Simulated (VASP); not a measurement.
# InAg4Cl3 (I422) in VASP: single point with PBE

Aim: the single point of InAg4Cl3 with PBE.

Program: VASP 6.6.1. These are calculated values, not measurements. Logs are shortened: lines on timing, memory, paths and dates and some standing lists are left out, and cuts for length are marked.

## Step 1: The cell of the first run

It takes space group I422 (No. 97, tetragonal). Conventional cell: a = 7.429 Å, b = 7.429 Å, c = 6.407 Å, α = 90.00°, β = 90.00°, γ = 90.00°. In (site symmetry 422) has 8 Ag at 3.10 Å and 6 Cl at 3.20 to 3.71 Å within 4.1 Å. Within 3.8 Å of Ag (site symmetry 2) lie 6 Cl at 2.79 to 3.38 Å and 2 In at 3.10 Å and 6 Ag at 3.28 to 3.75 Å. Cl (site symmetry 222) has 8 Ag at 2.79 to 3.38 Å and 4 Cl at 3.20 to 3.71 Å and 2 In at 3.71 Å within 3.8 Å. Cl (site symmetry 422) has 8 Ag at 3.10 Å and 2 In at 3.20 Å and 4 Cl at 3.71 Å within 4.1 Å.

The cell was generated, and may not be a known phase.

## Step 2: Single point, PBE

Input file INCAR:

```
SYSTEM = InAg4Cl3
PREC = Accurate
ENCUT = 500
EDIFF = 1E-6
ISMEAR = 0
SIGMA = 0.2
LREAL = .FALSE.
LASPH = .TRUE.
NELM = 120
ALGO = Normal
ISIF = 2
LWAVE = .FALSE.
LCHARG = .FALSE.
GGA = PE
NBANDS = 49
GGA_COMPAT = .FALSE.
```

Input file KPOINTS:

```
regular mesh
0
G
  3 3 3
  0 0 0
```

Input file POSCAR:

```
InAg4Cl3
1.0
   -3.7147397323      3.7147397323      3.2035710900
    3.7147397323     -3.7147397323      3.2035710900
    3.7147397323      3.7147397323     -3.2035710900
In Ag Cl
1 4 3
Direct
    0.0000000000      0.0000000000      0.0000000000
    0.9671749630      0.4671749630      0.9343499259
    0.5328250370      0.0328250370      0.0656500741
    0.0328250370      0.9671749630      0.5000000000
    0.4671749630      0.5328250370      0.5000000000
    0.5000000000      0.0000000000      0.5000000000
    0.0000000000      0.5000000000      0.5000000000
    0.5000000000      0.5000000000      0.0000000000
```

Potentials or basis: VASP PAW PBE potentials, release 64 (In_d, Ag, Cl).

Command:

```console
> cat potpaw_PBE.64/In_d/POTCAR potpaw_PBE.64/Ag/POTCAR potpaw_PBE.64/Cl/POTCAR > POTCAR
> mpirun -np 1 vasp_std > vasp.out
```

OUTCAR:

```text
SYSTEM = InAg4Cl3
   PREC = Accurate
   ENCUT = 500
   EDIFF = 1E-6
   ISMEAR = 0
   LREAL = .FALSE.
   LASPH = .TRUE.
   NELM = 120
   ISIF = 2
   GGA = PE

 ion  position               nearest neighbor table
   1  0.000  0.000  0.000-   3 3.10   2 3.10   4 3.10   4 3.10   5 3.10   5 3.10   2 3.10   3 3.10
                             8 3.20   8 3.20
   2  0.967  0.467  0.934-   7 2.79   6 2.79   8 3.10   1 3.10   1 3.10   8 3.10   3 3.28   3 3.28

   3  0.533  0.033  0.066-   6 2.79   7 2.79   8 3.10   1 3.10   1 3.10   8 3.10   2 3.28   2 3.28

   4  0.033  0.967  0.500-   6 2.79   7 2.79   8 3.10   1 3.10   1 3.10   8 3.10   5 3.28   5 3.28

   5  0.467  0.533  0.500-   6 2.79   7 2.79   1 3.10   8 3.10   8 3.10   1 3.10   4 3.28   4 3.28

   6  0.500  0.000  0.500-   3 2.79   2 2.79   4 2.79   5 2.79
   7  0.000  0.500  0.500-   2 2.79   3 2.79   4 2.79   5 2.79
   8  0.500  0.500  0.000-   3 3.10   2 3.10   5 3.10   5 3.10   4 3.10   4 3.10   2 3.10   3 3.10
                             1 3.20   1 3.20

  LATTYP: Found a body centered tetragonal cell.
 ALAT       =     7.4294794646
 C/A-ratio  =     0.8623944935

  Lattice vectors:

 A1 = (  -3.7147397323,   3.7147397323,   3.2035710900)
 A2 = (   3.7147397323,  -3.7147397323,   3.2035710900)
 A3 = (   3.7147397323,   3.7147397323,  -3.2035710900)

Analysis of symmetry for initial positions (statically):
=====================================================================
 Subroutine PRICEL returns:
 Original cell was already a primitive cell.

 Routine SETGRP: Setting up the symmetry group for a
 body centered tetragonal supercell.

 Subroutine GETGRP returns: Found  8 space group operations
 (whereof  8 operations were pure point group operations)
 out of a pool of 16 trial point group operations.

The static configuration has the point symmetry D_4 .

Analysis of symmetry for dynamics (positions and initial velocities):
=====================================================================
 Subroutine PRICEL returns:
 Original cell was already a primitive cell.

 Routine SETGRP: Setting up the symmetry group for a
 body centered tetragonal supercell.

 Subroutine GETGRP returns: Found  8 space group operations
 (whereof  8 operations were pure point group operations)
 out of a pool of 16 trial point group operations.

The dynamic configuration has the point symmetry D_4 .

 Subroutine INISYM returns: Found  8 space group operations
 (whereof  8 operations are pure point group operations),
 and found     1 'primitive' translations

----------------------------------------------------------------------------------------

                                     Primitive cell

  volume of cell :     176.8280

  direct lattice vectors                    reciprocal lattice vectors
    -3.714739732  3.714739732  3.203571090     0.000000000  0.134598932  0.156075825
     3.714739732 -3.714739732  3.203571090     0.134598932  0.000000000  0.156075825
     3.714739732  3.714739732 -3.203571090     0.134598932  0.134598932  0.000000000

  length of vectors
     6.153165875  6.153165875  6.153165875     0.206098364  0.206098364  0.190351635

  position of ions in fractional coordinates (direct lattice)
     0.000000000  0.000000000  0.000000000
     0.967174963  0.467174963  0.934349926
     0.532825037  0.032825037  0.065650074
     0.032825037  0.967174963  0.500000000
     0.467174963  0.532825037  0.500000000
     0.500000000  0.000000000  0.500000000
     0.000000000  0.500000000  0.500000000
     0.500000000  0.500000000  0.000000000

  ion indices of the primitive-cell ions
   primitive index   ion index
                 1           1
                 2           2
                 3           3
                 4           4
                 5           5
                 6           6
                 7           7
                 8           8

----------------------------------------------------------------------------------------

 KPOINTS: regular mesh

Automatic generation of k-mesh.
 Grid dimensions read from file:
 generate k-points for:    3    3    3

 Generating k-lattice:

  Cartesian coordinates                     Fractional coordinates (reciprocal lattice)
     0.000000000  0.044866311  0.052025275     0.333333333  0.000000000  0.000000000
     0.044866311  0.000000000  0.052025275     0.000000000  0.333333333  0.000000000
     0.044866311  0.044866311  0.000000000     0.000000000  0.000000000  0.333333333

  Length of vectors
     0.068699455  0.068699455  0.063450545

  Shift w.r.t. Gamma in fractional coordinates (k-lattice)
     0.000000000  0.000000000  0.000000000

 Subroutine IBZKPT returns following result:
 ===========================================

 Found      6 irreducible k-points:

 Following reciprocal coordinates:
            Coordinates               Weight
  0.000000  0.000000  0.000000      1.000000
  0.333333  0.000000  0.000000      8.000000
  0.333333  0.333333 -0.000000      8.000000
 -0.333333  0.333333  0.000000      4.000000
 -0.333333  0.333333  0.333333      4.000000
 -0.333333 -0.333333  0.333333      2.000000
   k-points           NKPTS =      6   k-points in BZ     NKDIM =      6   number of bands    NBANDS=     49
   number of dos      NEDOS =    301   number of ions     NIONS =      8
   total plane-waves  NPLWV = 110592
   dimension x,y,z NGX =    48 NGY =   48 NGZ =   48
   dimension x,y,z NGXF=    96 NGYF=   96 NGZF=   96
   ions per type =               1   4   3
   NGX,Y,Z   is equivalent  to a cutoff of  12.97, 12.97, 12.97 a.u.
   NGXF,Y,Z  is equivalent  to a cutoff of  25.94, 25.94, 25.94 a.u.
 SYSTEM =  InAg4Cl3
   PREC   = accura    normal or accurate (medium, high low for compatibility)
   ISTART =      0    job   : 0-new  1-cont  2-samecut
   ICHARG =      2    charge: 1-file 2-atom 10-const
   ISPIN  =      1    spin polarized calculation?
   LNONCOLLINEAR =      F non collinear calculations
   LSORBIT =      F    spin-orbit coupling
   LASPH  =      T    aspherical Exc in radial PAW
   ENCUT  =  500.0 eV  36.75 Ry    6.06 a.u.  11.22 11.22 11.22*2*pi/ulx,y,z
   NELM   =    120;   NELMIN=  2; NELMDL= -5     # of ELM steps
   EDIFF  = 0.1E-05   stopping-criterion for ELM
   LREAL  =      F    real-space projection
   EDIFFG = 0.1E-04   stopping-criterion for IOM
   NSW    =      0    number of steps for IOM
   IBRION =     -1    ionic relax: 0-MD 1-quasi-New 2-CG
   NFREE  =      0    steps in history (QN), initial steepest desc. (CG)
   ISIF   =      2    stress and relaxation
   ISYM   =      2    0-nonsym 1-usesym 2-fastsym
   POTIM  = 0.5000    time-step for ionic-motion
   TEBEG  =    0.0;   TEEND  =   0.0 temperature during run
   PSTRESS=    0.0 pullay stress
   NELECT =      78.0000    total number of electrons
   NUPDOWN=      -1.0000    fix difference up-down
   EMIN   =  10.00;   EMAX   =-10.00  energy-range for DOS
   EFERMI =   0.00;   METHOD = LEGACY
   ISMEAR =     0;   SIGMA  =   0.20  broadening in eV -4-tet -1-fermi 0-gaus
   EFERMI_NEDOS =   21; number of points for ismear=-14 and -15
   IALGO  =     38    algorithm
   IMIX   =      4    mixing-type and parameters
     AMIX     =   0.40;   BMIX     =  1.00
     AMIX_MAG =   1.60;   BMIX_MAG =  1.00
  volume/ion in A,a.u.               =      22.10       149.16
  Fermi-wavevector in a.u.,A,eV,Ry     =   1.246205  2.354985 21.130197  1.553026
  Thomas-Fermi vector in A             =   2.380392
   LORBIT       =      0    0 simple, 1 ext, 2 COOP (PROOUT), +10 PAW based schemes
   GGA     = PE    functional components
   LHFCALC =     F    Hartree Fock is set to
   AEXX    =    0.0000 exact exchange contribution
   IVDW    =     0    specifies the selected vdW correction
   LEPSILON=     F    determine dielectric tensor
   LRPA    =     F    only Hartree local field effects (RPA)
 non-spin polarized calculation
 Gauss-broadening in eV      SIGMA  =   0.20
  energy-cutoff  :      500.00
  volume of cell :      176.83
 maximum number of plane-waves:      4506
 NGX is ok and might be reduce to    48

 number of electron      78.0000007 magnetization

 Free energy of the ion-electron system (eV)
  ---------------------------------------------------
  ext. energy  EPLUGINS =         0.00000000
  ---------------------------------------------------
  free energy    TOTEN  =       -19.09490549 eV

  energy without entropy =      -19.01462958  energy(sigma->0) =      -19.05476753

 E-fermi :   5.3750     XC(G=0): -10.1773

 val. band max:        5.2519697823   @ k =   0.3333   0.3333  -0.0000
 cond. band min:       5.4199199748   @ k =  -0.3333   0.3333   0.3333
 fundamental gap:      0.1679501925
 Fermi energy:         5.3749591263

 k-point     1 :       0.0000    0.0000    0.0000
  band No.  band energies     occupation
      1     -10.4797      2.00000
      2     -10.1557      2.00000
      3      -9.8080      2.00000
      4      -9.2499      2.00000
      5      -9.2499      2.00000
      6      -9.2000      2.00000
[... 41 lines left out ...]
     48      12.1037      0.00000
     49      12.6398      0.00000

 k-point     2 :       0.3333    0.0000    0.0000
  band No.  band energies     occupation
      1     -10.3299      2.00000
      2     -10.1144      2.00000
      3      -9.9399      2.00000
      4      -9.2474      2.00000
      5      -9.2458      2.00000
      6      -9.2198      2.00000
[... 41 lines left out ...]
     48      11.6838      0.00000
     49      11.8645      0.00000

 k-point     3 :       0.3333    0.3333   -0.0000
  band No.  band energies     occupation
      1     -10.2174      2.00000
      2     -10.2147      2.00000
      3      -9.9280      2.00000
      4      -9.2466      2.00000
      5      -9.2426      2.00000
      6      -9.2223      2.00000
[... 41 lines left out ...]
     48      11.1000      0.00000
     49      11.4511      0.00000

 k-point     4 :      -0.3333    0.3333    0.0000
  band No.  band energies     occupation
      1     -10.3934      2.00000
      2     -10.2075      2.00000
      3      -9.7942      2.00000
      4      -9.2499      2.00000
      5      -9.2425      2.00000
      6      -9.1956      2.00000
[... 41 lines left out ...]
     48      11.1331      0.00000
     49      11.8595      0.00000

 k-point     5 :      -0.3333    0.3333    0.3333
  band No.  band energies     occupation
      1     -10.3479      2.00000
      2     -10.2347      2.00000
      3      -9.7699      2.00000
      4      -9.2425      2.00000
      5      -9.2424      2.00000
      6      -9.1903      2.00000
[... 41 lines left out ...]
     48      10.4582      0.00000
     49      11.2523      0.00000

 k-point     6 :      -0.3333   -0.3333    0.3333
  band No.  band energies     occupation
      1     -10.2469      2.00000
      2     -10.2024      2.00000
      3      -9.8915      2.00000
      4      -9.2445      2.00000
      5      -9.2410      2.00000
      6      -9.2194      2.00000
[... 41 lines left out ...]
     48      11.7158      0.00000
     49      11.9591      0.00000

------------------------ aborting loop because EDIFF is reached ----------------------------------------

  FORCE on cell =-STRESS in cart. coord.  units (eV):
  Direction    XX          YY          ZZ          XY          YZ          ZX
  --------------------------------------------------------------------------------------
  -------------------------------------------------------------------------------------
  Total       -0.2269345     -0.2269345     -0.1300884      0.0000000     -0.0000000      0.0000000
  in kB       -2.0561742     -2.0561742     -1.1786859      0.0000000     -0.0000000      0.0000000
  external PRESSURE =      -1.7636781 kB  Pullay stress =       0.0000000 kB

 VOLUME and BASIS-vectors are now :
 -----------------------------------------------------------------------------
  energy-cutoff  :      500.00
  volume of cell :      176.83
      direct lattice vectors                 reciprocal lattice vectors
    -3.714739732  3.714739732  3.203571090     0.000000000  0.134598932  0.156075825
     3.714739732 -3.714739732  3.203571090     0.134598932  0.000000000  0.156075825
     3.714739732  3.714739732 -3.203571090     0.134598932  0.134598932  0.000000000

 POSITION                                       TOTAL-FORCE (eV/Angst)
 -----------------------------------------------------------------------------------
      0.00000      0.00000      0.00000        -0.000000     -0.000000      0.000000
      1.61350      5.32824      1.60179        -0.025733     -0.025733     -0.000000
     -1.61350      2.10124      1.60179         0.025733      0.025733      0.000000
      5.32824     -1.61350      1.60179        -0.025733      0.025733      0.000000
      2.10124      1.61350      1.60179         0.025733     -0.025733      0.000000
      0.00000      3.71474      0.00000        -0.000000     -0.000000      0.000000
      3.71474      0.00000      0.00000        -0.000000      0.000000      0.000000
      0.00000      0.00000      3.20357        -0.000000     -0.000000      0.000000
 -----------------------------------------------------------------------------------
    total drift:                               -0.000000      0.000000     -0.000000

  FREE ENERGIE OF THE ION-ELECTRON SYSTEM (eV)
  ---------------------------------------------------
  free  energy   TOTEN  =       -19.0949054874 eV

  energy  without entropy=      -19.0146295795  energy(sigma->0) =      -19.05476753
```

Run time: 50 s. Hardware: 1 thread of Intel Xeon (Emerald Rapids), shared host; peak memory 0.34 GiB.

Results:

```yaml
Free_energy: -19.0949 eV
Pressure: -0.2 GPa
Largest_force: 0.036 eV/Å
Band_gap_on_the_k_mesh: zero (bands 39 and 40 overlap by 0.42 eV)
```

Forces on the atoms (eV/Å):
```
In   0.000  0.000  0.000
Ag  -0.026 -0.026  0.000
Ag   0.026  0.026  0.000
Ag  -0.026  0.026  0.000
Ag   0.026 -0.026  0.000
Cl   0.000  0.000  0.000
Cl   0.000  0.000  0.000
Cl   0.000  0.000  0.000
```

Stress tensor (GPa, compression positive):
```
-0.21  0.00  0.00
 0.00 -0.21  0.00
 0.00  0.00 -0.12
```

Levels at points of the mesh, in eV from the Fermi level:
| k point | band 34 | band 35 | band 36 | band 37 | band 38 | band 39 | band 40 | band 41 | band 42 | band 43 |
| --- | --- | --- | --- | --- | --- | --- | --- | --- | --- | --- |
| (0.00, 0.00, 0.00) | -3.37 | -3.08 | -2.72 | -2.72 | -1.79 | 0.25 | 1.19 | 1.19 | 1.45 | 1.60 |

Caveat: the k points lie up to 0.43 Å⁻¹ apart; spin-orbit coupling is left out, which moves the levels of the heavy elements.

The gap in the log of VASP goes by the Fermi energy; the results here count the filled bands.